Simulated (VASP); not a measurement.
A run of VASP 6.6.1 is set up as follows.

The input INCAR:

```
ALGO     = Normal         # electronic algorithm
DIPOL    = 0.5 0.5 0.500
EDIFF    = 1E-6           # SCF threshold, eV
ENCUT    = 400            # plane-wave cutoff, eV
GGA_COMPAT= False        
IDIPOL   = 3            
ISIF     = 2              # what is computed and relaxed
ISMEAR   = 0              # smearing method
LASPH    = True           # aspherical terms in the spheres
LCHARG   = True           # write CHGCAR
LDIPOL   = True         
LELF     = True           # ELF
LREAL    = False          # projectors in reciprocal space
LVACPOTAV= True         
LVHAR    = True         
LWAVE    = False          # write WAVECAR
NBANDS   = 16             # bands
NELM     = 120            # most SCF steps
NELMDL   = -8           
PREC     = Accurate       # precision mode
SIGMA    = 0.02           # smearing width, eV
```

File KPOINTS:

```
k-points
0
Gamma
  9 9 1
```

POSCAR

```
InP
1.0
    4.0120000000      0.0000000000      0.0000000000
   -2.0060000000      3.4744939200      0.0000000000
    0.0000000000      0.0000000000     28.0000000000
In P
1 1
Direct
    0.3333333333      0.6666666667      0.5178571429
    0.6666666667      0.3333333333      0.4821428571
```

Potentials or basis: VASP PAW LDA potentials, release 64 (In_d, P).

The run is started by

```sh
$ cat potpaw_LDA.64/In_d/POTCAR potpaw_LDA.64/P/POTCAR > POTCAR
$ mpirun -np 1 vasp_std > vasp.out
```

Estimate the largest force.

1.480 eV/Å.

Estimate the band gap on the k mesh.

0.62 eV (least direct gap 0.92 eV).

Forces in eV/Å, atoms in the order of the input:
```
In   0.000  0.000 -1.480
P    0.000  0.000  1.480
```

Caveat: semilocal functionals underestimate gaps, and a narrow one can read as zero; spin-orbit coupling is left out, which moves the levels of the heavy elements.

Time and hardware: the LDA single point behind this (2 atoms in its input) needed 2.5 min on one MPI rank of Intel Xeon (Emerald Rapids). The host was shared, so the time is rough.
